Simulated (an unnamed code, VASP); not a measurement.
# CsCl in VASP and in the unnamed code

Contents of INCAR:

```
PREC = Accurate ; ENCUT = 400
EDIFF = 1E-8 ; ISMEAR = -1
SIGMA = 0.02 ; LREAL = False
LASPH = True ; NELM = 120
ALGO = Normal ; ISIF = 2
LWAVE = False ; LCHARG = False
LEFG = True ; NBANDS = 15
GGA_COMPAT = False
```

File KPOINTS:

```
regular mesh
0
Gamma
  6 6 6
```

Contents of POSCAR:

```
CsCl
1.0
    0.0000000000      3.5332457106      3.5332457106
    3.5332457106      0.0000000000      3.5332457106
    3.5332457106      3.5332457106      0.0000000000
Cs Cl
1 1
Direct
    0.0000000000      0.0000000000      0.0000000000
    0.5000000000      0.5000000000      0.5000000000
```

Input for the unnamed code:

```yaml
crystal:
  lattice:
    - [0.0, 3.5332457106, 3.5332457106]
    - [3.5332457106, 0.0, 3.5332457106]
    - [3.5332457106, 3.5332457106, 0.0]
  atoms:
    - { symbol: Cs, position: [0.0, 0.0, 0.0] }
    - { symbol: Cl, position: [0.5, 0.5, 0.5] }
kpoints:
  mp_grid: { grid: [6, 6, 6] }
scf:
  occupations: { method: fermi_dirac, width: 0.02 }
hamiltonian:
  xc: lda
  pseudopotentials: { kind: paw }
output:
  forces: true
  stress: true
  eigenvalues: true
  efg: { contact_densities: true }
  write_density: true
  write_potential: true
  elf: true
  volumetric_format: npy
```

Change from the starting cell: volume scaled by 1.02, PAW files.

Alike in both runs: task electric field gradients; functional LDA; k mesh 6 × 6 × 6; occupations fermi-dirac, width 0.02 eV; no spin polarisation.

```csv
,VASP,unnamed code
version,VASP 6.6.1,unnamed code
potentials or method,"VASP PAW LDA potentials, release 64 (Cs_sv, Cl)","PAW with the unnamed code's default frozen-core files, scalar-relativistic"
plane-wave cutoff (eV),400,420
valence electrons in the cell,16,16
```

|  | VASP | unnamed code | unnamed code less VASP |
| --- | --- | --- | --- |
| gap on the k mesh at the Fermi level (eV) | 4.43 | 4.43 | -0.002 |
| pressure (GPa) | -1.9 | -1.9 | -0.02 |

LDA's correlation is that of Perdew and Zunger in VASP and of Perdew and Wang (1992) in the unnamed code.

Spin-orbit coupling is off throughout.

Time and hardware:

- unnamed code: 5.7 s of wall time on 1 thread of an Arm Neoverse V1, started by `dft run input.yaml --threads 1 --pin off --max-ram 3072MiB --backend cpu --events-out ev --progress --plain --runs-dir out`.

Each run was timed once on a shared host, so it is rough. A run may also have computed things that aren't shown. The unnamed code was a development build. These times show the scale of the cost.
